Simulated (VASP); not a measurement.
# La2O3 (P-3m1) in VASP: further runs, part 2 of 2

VASP 6.6.1. The steps go on from the part before.

### 4 Relaxation of cell and atoms, r2SCAN

File POSCAR:

```
La2O3
1.0
    3.9307778800      0.0000000000      0.0000000000
   -1.9653889400      3.4041535000      0.0000000000
    0.0000000000      0.0000000000      6.1119535200
La O
2 3
Direct
    0.6666666667      0.3333333333      0.7537643200
    0.3333333333      0.6666666667      0.2462356800
    0.6666666667      0.3333333333      0.3541093500
    0.3333333333      0.6666666667      0.6458906500
    0.0000000000      0.0000000000      0.0000000000
```

File INCAR.step1:

```
  PREC = Accurate
  ENCUT = 600
  ISMEAR = 0
  SIGMA = 0.01
  LREAL = False
  LASPH = True
  NELM = 60
  GGA = PE
  ALGO = Normal
  EDIFF = 1E-4
  LWAVE = True
  LCHARG = False
```

File INCAR.step2:

```
  PREC = Accurate
  ENCUT = 600
  EDIFF = 1E-6
  ISMEAR = 0
  SIGMA = 0.01
  LREAL = False
  LASPH = True
  NELM = 60
  ALGO = Normal
  ISIF = 3
  LWAVE = False
  LCHARG = False
  METAGGA = R2SCAN
  LMIXTAU = True
  IBRION = 2
  NSW = 80
  EDIFFG = -0.01
  ISTART = 1
```

File KPOINTS:

```
regular mesh
0
Gamma
  6 6 4
```

Potentials or basis: VASP PAW PBE potentials, release 64 (La, O).

On the command line:

```console
$ cat potpaw_PBE.64/La/POTCAR potpaw_PBE.64/O/POTCAR > POTCAR
$ cp INCAR.step1 INCAR
$ mpirun -np 1 vasp_std > vasp.out
$ cp INCAR.step2 INCAR
$ mpirun -np 1 vasp_std > vasp.out
```

OUTCAR:

```text
PREC = Accurate
   ENCUT = 600
   EDIFF = 1E-6
   ISMEAR = 0
   LREAL = False
   LASPH = True
   NELM = 60
   ISIF = 3
   METAGGA = R2SCAN
   IBRION = 2
   NSW = 80
   EDIFFG = -0.01
   ISTART = 1

 ion  position               nearest neighbor table
   1  0.667  0.333  0.754-   4 2.36   4 2.36   4 2.36   3 2.44   5 2.72   5 2.72   5 2.72
   2  0.333  0.667  0.246-   3 2.36   3 2.36   3 2.36   4 2.44   5 2.72   5 2.72   5 2.72
   3  0.667  0.333  0.354-   2 2.36   2 2.36   2 2.36   1 2.44
   4  0.333  0.667  0.646-   1 2.36   1 2.36   1 2.36   2 2.44
   5  0.000  0.000  0.000-   2 2.72   1 2.72   2 2.72   1 2.72   1 2.72   2 2.72

  LATTYP: Found a hexagonal cell.
 ALAT       =     3.9307778800
 C/A-ratio  =     1.5548966913

  Lattice vectors:

 A1 = (   3.9307778800,   0.0000000000,   0.0000000000)
 A2 = (  -1.9653889400,   3.4041535000,   0.0000000000)
 A3 = (   0.0000000000,   0.0000000000,   6.1119535200)

Analysis of symmetry for initial positions (statically):
=====================================================================
 Subroutine PRICEL returns:
 Original cell was already a primitive cell.

 Routine SETGRP: Setting up the symmetry group for a
 hexagonal supercell.

 Subroutine GETGRP returns: Found 12 space group operations
 (whereof 12 operations were pure point group operations)
 out of a pool of 24 trial point group operations.

The static configuration has the point symmetry D_3d.

Analysis of symmetry for dynamics (positions and initial velocities):
=====================================================================
 Subroutine PRICEL returns:
 Original cell was already a primitive cell.

 Routine SETGRP: Setting up the symmetry group for a
 hexagonal supercell.

 Subroutine GETGRP returns: Found 12 space group operations
 (whereof 12 operations were pure point group operations)
 out of a pool of 24 trial point group operations.

The dynamic configuration has the point symmetry D_3d.

 Subroutine INISYM returns: Found 12 space group operations
 (whereof 12 operations are pure point group operations),
 and found     1 'primitive' translations

----------------------------------------------------------------------------------------

                                     Primitive cell

  volume of cell :      81.7839

  direct lattice vectors                    reciprocal lattice vectors
     3.930777880  0.000000000  0.000000000     0.254402571  0.146879393  0.000000000
    -1.965388940  3.404153500  0.000000000     0.000000000  0.293758786  0.000000000
     0.000000000  0.000000000  6.111953520     0.000000000  0.000000000  0.163613810

  length of vectors
     3.930777880  3.930777879  6.111953520     0.293758786  0.293758786  0.163613810

  position of ions in fractional coordinates (direct lattice)
     0.666666667  0.333333333  0.753764320
     0.333333333  0.666666667  0.246235680
     0.666666667  0.333333333  0.354109350
     0.333333333  0.666666667  0.645890650
     0.000000000  0.000000000  0.000000000

  ion indices of the primitive-cell ions
   primitive index   ion index
                 1           1
                 2           2
                 3           3
                 4           4
                 5           5

----------------------------------------------------------------------------------------

 KPOINTS: regular mesh

Automatic generation of k-mesh.
 Grid dimensions read from file:
 generate k-points for:    6    6    4

 Generating k-lattice:

  Cartesian coordinates                     Fractional coordinates (reciprocal lattice)
     0.042400429  0.024479899  0.000000000     0.166666667  0.000000000  0.000000000
     0.000000000  0.048959798  0.000000000     0.000000000  0.166666667  0.000000000
     0.000000000  0.000000000  0.040903452     0.000000000  0.000000000  0.250000000

  Length of vectors
     0.048959798  0.048959798  0.040903452

  Shift w.r.t. Gamma in fractional coordinates (k-lattice)
     0.000000000  0.000000000  0.000000000

 Subroutine IBZKPT returns following result:
 ===========================================

 Found     24 irreducible k-points:

 Following reciprocal coordinates:
            Coordinates               Weight
  0.000000  0.000000  0.000000      1.000000
  0.166667 -0.000000  0.000000      6.000000
  0.333333  0.000000  0.000000      6.000000
  0.500000  0.000000  0.000000      3.000000
  0.166667  0.166667  0.000000      6.000000
  0.333333  0.166667  0.000000     12.000000
[... 16 lines left out ...]
  0.333333  0.166667  0.500000     12.000000
  0.333333  0.333333  0.500000      2.000000
   k-points           NKPTS =     24   k-points in BZ     NKDIM =     24   number of bands    NBANDS=     24
   number of dos      NEDOS =    301   number of ions     NIONS =      5
   total plane-waves  NPLWV =  51200
   dimension x,y,z NGX =    32 NGY =   32 NGZ =   50
   dimension x,y,z NGXF=    64 NGYF=   64 NGZF=  100
   ions per type =               2   3
   NGX,Y,Z   is equivalent  to a cutoff of  13.53, 13.53, 13.60 a.u.
   NGXF,Y,Z  is equivalent  to a cutoff of  27.07, 27.07, 27.20 a.u.
 SYSTEM =  unknown system
   PREC   = accura    normal or accurate (medium, high low for compatibility)
   ISTART =      1    job   : 0-new  1-cont  2-samecut
   ICHARG =      0    charge: 1-file 2-atom 10-const
   ISPIN  =      1    spin polarized calculation?
   LNONCOLLINEAR =      F non collinear calculations
   LSORBIT =      F    spin-orbit coupling
   LASPH  =      T    aspherical Exc in radial PAW
   ENCUT  =  600.0 eV  44.10 Ry    6.64 a.u.   7.85  7.85 12.21*2*pi/ulx,y,z
   NELM   =     60;   NELMIN=  2; NELMDL=  0     # of ELM steps
   EDIFF  = 0.1E-05   stopping-criterion for ELM
   LREAL  =      F    real-space projection
   EDIFFG = -.1E-01   stopping-criterion for IOM
   NSW    =     80    number of steps for IOM
   IBRION =      2    ionic relax: 0-MD 1-quasi-New 2-CG
   NFREE  =      1    steps in history (QN), initial steepest desc. (CG)
   ISIF   =      3    stress and relaxation
   ISYM   =      2    0-nonsym 1-usesym 2-fastsym
   POTIM  = 0.5000    time-step for ionic-motion
   TEBEG  =    0.0;   TEEND  =   0.0 temperature during run
   PSTRESS=    0.0 pullay stress
   NELECT =      40.0000    total number of electrons
   NUPDOWN=      -1.0000    fix difference up-down
   EMIN   =  10.00;   EMAX   =-10.00  energy-range for DOS
   EFERMI =   0.00;   METHOD = LEGACY
   ISMEAR =     0;   SIGMA  =   0.01  broadening in eV -4-tet -1-fermi 0-gaus
   EFERMI_NEDOS =   21; number of points for ismear=-14 and -15
   IALGO  =     38    algorithm
   IMIX   =      4    mixing-type and parameters
     AMIX     =   0.40;   BMIX     =  1.00
     AMIX_MAG =   1.60;   BMIX_MAG =  1.00
  volume/ion in A,a.u.               =      16.36       110.38
  Fermi-wavevector in a.u.,A,eV,Ry     =   1.289849  2.437462 22.636161  1.663711
  Thomas-Fermi vector in A             =   2.421717
   LORBIT       =      0    0 simple, 1 ext, 2 COOP (PROOUT), +10 PAW based schemes
   METAGGA = R2SCAN    functional components
   LHFCALC =     F    Hartree Fock is set to
   AEXX    =    0.0000 exact exchange contribution
   IVDW    =     0    specifies the selected vdW correction
   LEPSILON=     F    determine dielectric tensor
   LRPA    =     F    only Hartree local field effects (RPA)
 conjugate gradient relaxation of ions
 non-spin polarized calculation
 Gauss-broadening in eV      SIGMA  =   0.01
  energy-cutoff  :      600.00
  volume of cell :       81.78
 maximum number of plane-waves:      2743
   NGX = 15   NGY = 15   NGZ = 25

--------------------------------------- Ionic step        1  -------------------------------------------

 number of electron      40.0000000 magnetization

 Free energy of the ion-electron system (eV)
  ---------------------------------------------------
  ext. energy  EPLUGINS =         0.00000000
  ---------------------------------------------------
  free energy    TOTEN  =       -96.06728463 eV

  energy without entropy =      -96.06728463  energy(sigma->0) =      -96.06728463

------------------------ aborting loop because EDIFF is reached ----------------------------------------

  FORCE on cell =-STRESS in cart. coord.  units (eV):
  Direction    XX          YY          ZZ          XY          YZ          ZX
  --------------------------------------------------------------------------------------
  -------------------------------------------------------------------------------------
  Total        0.0062489      0.0062489      0.0640839      0.0000000      0.0000000     -0.0000000
  in kB        0.1224181      0.1224181      1.2554289      0.0000000      0.0000000     -0.0000000
  external PRESSURE =       0.5000884 kB  Pullay stress =       0.0000000 kB
[... 102 lines left out ...]
  energy  without entropy=      -96.0673257994  energy(sigma->0) =      -96.06732580

--------------------------------------- Ionic step        4  -------------------------------------------

 number of electron      39.9999999 magnetization

 Free energy of the ion-electron system (eV)
  ---------------------------------------------------
  ext. energy  EPLUGINS =         0.00000000
  ---------------------------------------------------
  free energy    TOTEN  =       -96.06734390 eV

  energy without entropy =      -96.06734390  energy(sigma->0) =      -96.06734390

 E-fermi :   5.8036     XC(G=0): -11.1015

 val. band max:        5.7189699785   @ k =   0.5000   0.0000   0.5000
 cond. band min:       9.9658990262   @ k =   0.3333   0.3333   0.0000
 fundamental gap:      4.2469290477
 Fermi energy:         5.8036142449

 k-point     1 :       0.0000    0.0000    0.0000
  band No.  band energies     occupation
      1     -25.0090      2.00000
      2     -24.7534      2.00000
      3     -12.1004      2.00000
      4     -10.9737      2.00000
      5     -10.4655      2.00000
      6      -8.0006      2.00000
[... 669 lines left out ...]
  FREE ENERGIE OF THE ION-ELECTRON SYSTEM (eV)
  ---------------------------------------------------
  free  energy   TOTEN  =       -96.0673439047 eV

  energy  without entropy=      -96.0673439047  energy(sigma->0) =      -96.06734390

 reached required accuracy - stopping structural energy minimisation
```

Run time: 9.6 min. Hardware: 1 thread of AMD EPYC 9R45 (Zen 5), shared host; peak memory 0.25 GiB.

What came out:

* Free energy: -96.0673 eV
* Relaxed volume: 16.36 Å³/atom
* Relaxed cell: a = 3.930 Å, b = 3.930 Å, c = 6.116 Å, α = 90.00°, β = 90.00°, γ = 120.00°
* Space group after relaxing (to 0.1 Å): P-3m1 (No. 164)
* Energy gained by relaxing: 0.0 meV/atom
* Ionic steps: 4
* Pressure after relaxing: 0.0 GPa
* Largest force after relaxing: 0.005 eV/Å
* Band gap on the k mesh: 4.25 eV (least direct gap 4.36 eV)

Forces on the atoms (eV/Å):
```
La   0.000  0.000 -0.005
La   0.000  0.000  0.005
O    0.000  0.000 -0.003
O    0.000  0.000  0.003
O    0.000  0.000  0.000
```

Final structure:
```
La O
1.0
     3.92959    0.00000    0.00000
    -1.96480    3.40313    0.00000
     0.00000    0.00000    6.11638
La O
2 3
Direct
  0.66667 0.33333 0.75397
  0.33333 0.66667 0.24603
  0.66667 0.33333 0.35387
  0.33333 0.66667 0.64613
  0.00000 0.00000 0.00000
```

Levels at points of the mesh, in eV from the valence-band top:
```tsv
k point	band 18	band 19	band 20	band 21	band 22	band 23
(0.00, 0.00, 0.00)	-0.39	-0.39	-0.12	4.80	5.12	5.12
(0.50, 0.00, 0.00)	-0.67	-0.42	-0.30	4.31	5.27	5.79
(0.00, 0.00, 0.50)	-0.77	-0.29	-0.29	5.24	5.28	5.28
(0.50, 0.00, 0.50)	-0.71	-0.37	0.00	4.93	5.10	5.72
```

Caveat: the PAW data sets were made with another functional, which shifts forces and pressure a little; spin-orbit coupling is left out, which moves the levels of the heavy elements.

### 5 The runs side by side

| level | gap on the mesh (eV) | pressure (GPa) | relaxed volume (Å³/atom) | largest force (eV/Å) |
| --- | --- | --- | --- | --- |
| PBE+D3(BJ) | 3.87 | 0.0 | 16.21 | 0.01 |
| PBE+D4 | 3.88 | 0.0 | 16.19 | 0.01 |
| r2SCAN | 4.25 | 0.0 | 16.36 | 0.01 |

Alike in all rows: task relaxation of cell and atoms; potentials or basis VASP PAW PBE potentials, release 64 (La, O); no spin polarisation; cell relaxed; k mesh 6 × 6 × 4; cutoff (eV) 600; smearing gaussian 0.01 eV.

Caveats: spin-orbit coupling is left out, which moves the levels of the heavy elements; the PAW data sets were made with another functional, which shifts forces and pressure a little (at least some runs).

Absolute energies hang on the potentials; compare differences alone.
